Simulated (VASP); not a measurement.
Wanted: the native input for a VASP 6.6.1 run.

* Task: single point
* Functional: PBE
* Dispersion: D3(BJ)
* Potentials or basis: VASP PAW PBE potentials, release 64 (S, Ta_pv)
* Cutoff: 400 eV
* k mesh: 15 × 15 × 1
* Occupations: gaussian, width 0.1 eV
* Spin: no spin polarisation
* Dipole correction: yes
* Further INCAR settings: ALGO = Normal; EDIFF = 1e-06; NBANDS = 18; NELMDL = -8

The structure of TaS2 lies in POSCAR:

```
TaS2
1.0
    3.2990000000      0.0000000000      0.0000000000
   -1.6495000000      2.8570178071      0.0000000000
    0.0000000000      0.0000000000     32.1803051422
S Ta
2 1
Direct
    0.6666666667      0.3333333333      0.4537294630
    0.3333333333      0.6666666667      0.5462705370
    0.0000000000      0.0000000000      0.5000000000
```

The input as run:

INCAR

```
SYSTEM = TaS2
PREC     = Accurate       ! precision mode
ENCUT    = 400            ! plane-wave cutoff, eV
EDIFF    = 1E-6           ! SCF threshold, eV
ISMEAR   = 0              ! smearing method
SIGMA    = 0.1            ! smearing width, eV
LREAL    = .False.        ! projectors in reciprocal space
LASPH    = .True.         ! aspherical terms in the spheres
NELM     = 120            ! most SCF steps
ALGO     = Normal         ! electronic algorithm
ISIF     = 2              ! what is computed and relaxed
LWAVE    = .False.        ! write WAVECAR
LCHARG   = .False.        ! write CHGCAR
LDIPOL   = .True.       
IDIPOL   = 3            
DIPOL    = 0.5 0.5 0.500
GGA      = PE             ! functional
IVDW     = 12             ! dispersion correction
NBANDS   = 18             ! bands
GGA_COMPAT= .False.      
NELMDL   = -8
```

KPOINTS

```
Automatic mesh
0
Gamma
  15 15 1
  0 0 0
```

Potentials or basis: VASP PAW PBE potentials, release 64 (S, Ta_pv).

Run with:

```sh
$ cat potpaw_PBE.64/S/POTCAR potpaw_PBE.64/Ta_pv/POTCAR > POTCAR
$ mpirun -np 1 vasp_std > vasp.out
```

It gave:

- Largest force: 1.273 eV/Å
- Band gap on the k mesh: zero (an odd number of electrons rules out a gap without spin polarisation)
- Dispersion energy per atom: -0.297 eV

Caveat: spin-orbit coupling is left out, which moves the levels of the heavy elements; an odd number of electrons without spin polarisation forces a metal; a magnetic or distorted state may lie lower.

Wall time 2 min on 1 thread of Intel Xeon 8481C, on a shared host, peak memory 0.39 GiB.
